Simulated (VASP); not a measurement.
# InSe (R3m) in VASP: single point with LDA

Aim: the single point of InSe with LDA.

Everything below comes from runs of VASP 6.6.1. Logs are shortened: lines on timing, memory, paths and dates and some standing lists are left out, and cuts for length are marked.

## Step 1: The cell of the first run

Symmetry: R3m, No. 160, trigonal system. Conventional cell: a = 4.000 Å, b = 4.000 Å, c = 25.320 Å, α = 90.00°, β = 90.00°, γ = 120.00°. Within 3.5 Å of In (site symmetry 3m) lie 3 Se at 2.64 Å and 1 In at 2.82 Å. Within 3.5 Å of In (site symmetry 3m) lie 3 Se at 2.63 Å and 1 In at 2.82 Å. Within 3.5 Å of Se (site symmetry 3m) lie 3 In at 2.64 Å. Se (site symmetry 3m) has 3 In at 2.63 Å within 3.5 Å.

## Step 2: Single point, LDA

Contents of INCAR:

```
SYSTEM = InSe
PREC = Accurate
ENCUT = 500
EDIFF = 1E-6
ISMEAR = 0
SIGMA = 0.1
LREAL = .False.
LASPH = .True.
NELM = 120
ALGO = Normal
ISIF = 2
LWAVE = .False.
LCHARG = .False.
GGA = CA
NBANDS = 27
GGA_COMPAT = .False.
```

Contents of KPOINTS:

```
regular mesh
0
Gamma
  6 6 6
  0 0 0
```

Contents of POSCAR:

```
InSe
1.0
    2.0000000000      1.1547005384      8.4400000000
   -2.0000000000      1.1547005384      8.4400000000
    0.0000000000     -2.3094010768      8.4400000000
In Se
2 2
Direct
    0.0000000000      0.0000000000      0.0000000000
    0.1114000000      0.1114000000      0.1114000000
    0.6165000000      0.6165000000      0.6165000000
    0.8281000000      0.8281000000      0.8281000000
```

Potentials or basis: VASP PAW LDA potentials, release 64 (In_d, Se).

Run with:

```
> cat potpaw_LDA.64/In_d/POTCAR potpaw_LDA.64/Se/POTCAR > POTCAR
> mpirun -np 1 vasp_std > vasp.out
```

OUTCAR:

```text
SYSTEM = InSe
   PREC = Accurate
   ENCUT = 500
   EDIFF = 1E-6
   ISMEAR = 0
   LREAL = .False.
   LASPH = .True.
   NELM = 120
   ISIF = 2
   GGA = CA

 ion  position               nearest neighbor table
   1  0.000  0.000  0.000-   3 2.64   3 2.64   3 2.64   2 2.82
   2  0.111  0.111  0.111-   4 2.63   4 2.63   4 2.63   1 2.82
   3  0.617  0.617  0.617-   1 2.64   1 2.64   1 2.64
   4  0.828  0.828  0.828-   2 2.63   2 2.63   2 2.63

  LATTYP: Found a trigonal (rhomboedric) cell.
 ALAT       =     8.7502533297
 COS(alpha) =     0.8955162542

  Lattice vectors:

 A1 = (   2.0000000000,   1.1547005384,   8.4400000000)
 A2 = (  -2.0000000000,   1.1547005384,   8.4400000000)
 A3 = (   0.0000000000,  -2.3094010768,   8.4400000000)

Analysis of symmetry for initial positions (statically):
=====================================================================
 Subroutine PRICEL returns:
 Original cell was already a primitive cell.

 Routine SETGRP: Setting up the symmetry group for a
 trigonal (rhombohedral) supercell.

 Subroutine GETGRP returns: Found  6 space group operations
 (whereof  6 operations were pure point group operations)
 out of a pool of 12 trial point group operations.

The static configuration has the point symmetry C_3v.

Analysis of symmetry for dynamics (positions and initial velocities):
=====================================================================
 Subroutine PRICEL returns:
 Original cell was already a primitive cell.

 Routine SETGRP: Setting up the symmetry group for a
 trigonal (rhombohedral) supercell.

 Subroutine GETGRP returns: Found  6 space group operations
 (whereof  6 operations were pure point group operations)
 out of a pool of 12 trial point group operations.

The dynamic configuration has the point symmetry C_3v.

 Subroutine INISYM returns: Found  6 space group operations
 (whereof  6 operations are pure point group operations),
 and found     1 'primitive' translations

----------------------------------------------------------------------------------------

                                     Primitive cell

  volume of cell :     116.9481

  direct lattice vectors                    reciprocal lattice vectors
     2.000000000  1.154700538  8.440000000     0.250000000  0.144337567  0.039494471
    -2.000000000  1.154700538  8.440000000    -0.250000000  0.144337567  0.039494471
     0.000000000 -2.309401077  8.440000000     0.000000000 -0.288675135  0.039494471

  length of vectors
[... 86 lines left out ...]
   EDIFF  = 0.1E-05   stopping-criterion for ELM
   LREAL  =      F    real-space projection
   EDIFFG = 0.1E-04   stopping-criterion for IOM
   NSW    =      0    number of steps for IOM
   IBRION =     -1    ionic relax: 0-MD 1-quasi-New 2-CG
   NFREE  =      0    steps in history (QN), initial steepest desc. (CG)
   ISIF   =      2    stress and relaxation
   ISYM   =      2    0-nonsym 1-usesym 2-fastsym
   POTIM  = 0.5000    time-step for ionic-motion
   TEBEG  =    0.0;   TEEND  =   0.0 temperature during run
   PSTRESS=    0.0 pullay stress
   NELECT =      38.0000    total number of electrons
   NUPDOWN=      -1.0000    fix difference up-down
   EMIN   =  10.00;   EMAX   =-10.00  energy-range for DOS
   EFERMI =   0.00;   METHOD = LEGACY
   ISMEAR =     0;   SIGMA  =   0.10  broadening in eV -4-tet -1-fermi 0-gaus
   EFERMI_NEDOS =   21; number of points for ismear=-14 and -15
   IALGO  =     38    algorithm
   IMIX   =      4    mixing-type and parameters
     AMIX     =   0.40;   BMIX     =  1.00
     AMIX_MAG =   1.60;   BMIX_MAG =  1.00
  volume/ion in A,a.u.               =      29.24       197.30
  Fermi-wavevector in a.u.,A,eV,Ry     =   1.125481  2.126852 17.234615  1.266709
  Thomas-Fermi vector in A             =   2.262159
   LORBIT       =      0    0 simple, 1 ext, 2 COOP (PROOUT), +10 PAW based schemes
   GGA     = CA    functional components
   LHFCALC =     F    Hartree Fock is set to
   AEXX    =    0.0000 exact exchange contribution
   IVDW    =     0    specifies the selected vdW correction
   LEPSILON=     F    determine dielectric tensor
   LRPA    =     F    only Hartree local field effects (RPA)
 non-spin polarized calculation
 Gauss-broadening in eV      SIGMA  =   0.10
  energy-cutoff  :      500.00
  volume of cell :      116.95
 maximum number of plane-waves:      3012
   NGX = 31   NGY = 31   NGZ = 31

 number of electron      38.0000005 magnetization

 Free energy of the ion-electron system (eV)
  ---------------------------------------------------
  ext. energy  EPLUGINS =         0.00000000
  ---------------------------------------------------
  free energy    TOTEN  =       -16.63652376 eV

  energy without entropy =      -16.63637985  energy(sigma->0) =      -16.63645181

 E-fermi :   4.0613     XC(G=0):  -9.2573

 val. band max:        3.9477601100   @ k =   0.5000   0.5000   0.5000
 cond. band min:       4.1748503508   @ k =   0.5000   0.5000   0.5000
 fundamental gap:      0.2270902408
 Fermi energy:         4.0613059712

 k-point     1 :       0.0000    0.0000    0.0000
  band No.  band energies     occupation
      1     -10.7977      2.00000
      2     -10.6235      2.00000
      3     -10.6235      2.00000
      4     -10.5492      2.00000
      5     -10.5492      2.00000
      6     -10.5254      2.00000
[... 709 lines left out ...]
     26      10.9842      0.00000
     27      11.3752      0.00000

 [... further k-points ...]

------------------------ aborting loop because EDIFF is reached ----------------------------------------

  FORCE on cell =-STRESS in cart. coord.  units (eV):
  Direction    XX          YY          ZZ          XY          YZ          ZX
  --------------------------------------------------------------------------------------
  -------------------------------------------------------------------------------------
  Total       -0.6696914     -0.6696914     -1.5864047      0.0000000     -0.0000000      0.0000000
  in kB       -9.1747073     -9.1747073    -21.7335920      0.0000000     -0.0000000      0.0000000
  external PRESSURE =     -13.3610022 kB  Pullay stress =       0.0000000 kB

 VOLUME and BASIS-vectors are now :
 -----------------------------------------------------------------------------
  energy-cutoff  :      500.00
  volume of cell :      116.95
      direct lattice vectors                 reciprocal lattice vectors
     2.000000000  1.154700538  8.440000000     0.250000000  0.144337567  0.039494471
    -2.000000000  1.154700538  8.440000000    -0.250000000  0.144337567  0.039494471
     0.000000000 -2.309401077  8.440000000     0.000000000 -0.288675135  0.039494471

 POSITION                                       TOTAL-FORCE (eV/Angst)
 -----------------------------------------------------------------------------------
      0.00000      0.00000      0.00000         0.000000     -0.000000      0.232474
      0.00000      0.00000      2.82065         0.000000     -0.000000     -0.249516
      0.00000      0.00000     15.60978         0.000000     -0.000000      0.053219
      0.00000      0.00000     20.96749         0.000000      0.000000     -0.036176
 -----------------------------------------------------------------------------------
    total drift:                               -0.000000     -0.000000      0.000703

  FREE ENERGIE OF THE ION-ELECTRON SYSTEM (eV)
  ---------------------------------------------------
  free  energy   TOTEN  =       -16.6365237648 eV

  energy  without entropy=      -16.6363798482  energy(sigma->0) =      -16.63645181
```

OSZICAR:

```text
N       E                     dE             d eps       ncg     rms          rms(c)
DAV:   1     0.335759310666E+03    0.33576E+03   -0.16763E+04  1728   0.152E+03
DAV:   2     0.235377203266E+02   -0.31222E+03   -0.30280E+03  1739   0.379E+02
DAV:   3    -0.153176905434E+02   -0.38855E+02   -0.38199E+02  2218   0.144E+02
DAV:   4    -0.170635021608E+02   -0.17458E+01   -0.17412E+01  2080   0.318E+01
DAV:   5    -0.171363318239E+02   -0.72830E-01   -0.72819E-01  2660   0.629E+00    0.685E+00
DAV:   6    -0.166837200007E+02    0.45261E+00   -0.82324E-01  2431   0.147E+01    0.418E+00
DAV:   7    -0.166431648854E+02    0.40555E-01   -0.31820E-01  2329   0.387E+00    0.110E+00
DAV:   8    -0.166372990628E+02    0.58658E-02   -0.26971E-02  2676   0.181E+00    0.539E-01
DAV:   9    -0.166364951477E+02    0.80392E-03   -0.46188E-03  2230   0.474E-01    0.142E-01
DAV:  10    -0.166365136533E+02   -0.18506E-04   -0.27106E-04  2352   0.115E-01    0.785E-02
DAV:  11    -0.166365265295E+02   -0.12876E-04   -0.48883E-05  2360   0.671E-02    0.170E-02
DAV:  12    -0.166365233139E+02    0.32156E-05   -0.10320E-05  2313   0.296E-02    0.127E-02
DAV:  13    -0.166365237648E+02   -0.45091E-06   -0.19336E-06  1543   0.756E-03
   1 F= -.16636524E+02 E0= -.16636452E+02  d E =-.143917E-03
```

Run time: 6 min. Hardware: 1 thread of Intel Xeon 8481C, shared host; peak memory 0.44 GiB.

Results:

```
Free energy            : -16.6365 eV
Pressure               : -1.3 GPa
Largest force          : 0.250 eV/Å
Band gap on the k mesh : 0.23 eV
```

Forces on the atoms (eV/Å):
```
In   0.000  0.000  0.232
In   0.000  0.000 -0.250
Se   0.000  0.000  0.053
Se   0.000  0.000 -0.036
```

Caveat: spin-orbit coupling is left out, which moves the levels of the heavy elements.
